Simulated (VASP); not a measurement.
Set up this calculation in VASP 6.6.1, as the native input.

```yaml
Task: single point
Functional: PBEsol
Potentials_or_basis: VASP PAW PBE potentials, release 64 (Cu)
Cutoff: 600 eV
k_mesh: 18 × 18 × 10
Occupations: gaussian, width 0.1 eV
Spin: no spin polarisation
Dipole_correction: no
Further_INCAR_settings: ALGO = Normal; EDIFF = 1e-06; NBANDS = 18
```

The structure of Cu lies in POSCAR:

```
Cu
1.0
    2.5340966698      0.0000000000      0.0000000000
   -1.2670483349      2.1945920917      0.0000000000
    0.0000000000      0.0000000000      4.1125710000
Cu
2
Direct
    0.3333333300      0.6666666700      0.2500000000
    0.6666666700      0.3333333300      0.7500000000
```

This isn't the form of Cu at room conditions, which is fcc.

These files were run (other wordings do the same):

INCAR

```
ALGO     = Normal         # electronic algorithm
EDIFF    = 1E-6           # SCF threshold, eV
ENCUT    = 600            # plane-wave cutoff, eV
GGA      = PS             # functional
GGA_COMPAT= False        
ISIF     = 2              # what is computed and relaxed
ISMEAR   = 0              # smearing method
LASPH    = True           # aspherical terms in the spheres
LCHARG   = False          # write CHGCAR
LREAL    = False          # projectors in reciprocal space
LWAVE    = False          # write WAVECAR
NBANDS   = 18             # bands
NELM     = 120            # most SCF steps
PREC     = Accurate       # precision mode
SIGMA    = 0.1            # smearing width, eV
```

KPOINTS

```
k-points
0
Gamma
  18 18 10
```

Potentials or basis: VASP PAW PBE potentials, release 64 (Cu).

Launch:

```bash
$ cat potpaw_PBE.64/Cu/POTCAR > POTCAR
$ mpirun -np 1 vasp_std > vasp.out
```

It gave:

- Pressure: -0.8 GPa
- Band gap on the k mesh: zero (bands 11 and 12 overlap by 6.06 eV)

Caveat: the PAW data sets were made with another functional, which shifts forces and pressure a little.

It took 73 s on 1 thread of Intel Xeon 8481C (shared host), peak memory 0.21 GiB.
